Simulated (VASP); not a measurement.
## Cd3Te2Se: single point with PBE

Cd3Te2Se:

```
Cd Te Se
1.0
    -2.15309    2.15309    9.13477
     2.15309   -2.15309    9.13477
     2.15309    2.15309   -9.13477
Cd Te Se
3 2 1
Direct
  0.00000 0.00000 0.00000
  0.33333 0.33333 0.00000
  0.66667 0.66667 0.00000
  0.41667 0.91667 0.50000
  0.08333 0.58333 0.50000
  0.75000 0.25000 0.50000
```

* Program: VASP 6.6.1
* Task: single point
* Functional: PBE
* Potentials or basis: VASP PAW PBE potentials, release 64 (Cd, Te, Se)
* Cutoff: 520 eV
* k mesh: 6 × 6 × 6
* Occupations: gaussian, width 0.1 eV
* Spin: no spin polarisation
* Dipole correction: no
* Further INCAR settings: ALGO = Normal; EDIFF = 1e-07; NBANDS = 36

* Pressure: 11.7 GPa
* Largest force: 1.122 eV/Å
* Band gap on the k mesh: 1.05 eV

Forces on the atoms (eV/Å):
```
Cd   0.000  0.000  0.000
Cd   0.000  0.000 -1.122
Cd   0.000  0.000  1.122
Te   0.000  0.000 -0.197
Te   0.000  0.000  0.197
Se   0.000  0.000  0.000
```

Stress tensor (GPa, compression positive):
```
11.78  0.00  0.00
 0.00 11.78  0.00
 0.00  0.00 11.56
```

Levels at points of the mesh, in eV from the valence-band top:
```csv
k point,band 23,band 24,band 25,band 26,band 27,band 28,band 29,band 30,band 31,band 32
"(0.00, 0.00, 0.00)",-1.86,-1.86,-0.04,0.00,0.00,1.05,2.71,2.80,3.39,3.42
"(0.50, 0.00, 0.00)",-2.18,-1.21,-0.99,-0.92,-0.85,2.04,3.21,3.31,4.90,5.24
"(0.50, 0.50, 0.00)",-2.73,-2.69,-2.68,-2.34,-2.34,2.41,2.92,3.64,4.00,4.02
"(0.50, 0.50, 0.50)",-1.71,-0.92,-0.92,-0.62,-0.62,2.39,2.84,2.95,2.99,3.68
```

It took 16 min on 1 thread of AMD EPYC 7R43 64-Core Processor (Zen 3), with other jobs on the host, peak memory 0.75 GiB.

Caveat: the cell stands under pressure; spin-orbit coupling is left out, which moves the levels of the heavy elements; forces of over 1 eV/Å act on the atoms, so gaps and moduli don't describe the material at rest. A k mesh can miss the band edges.
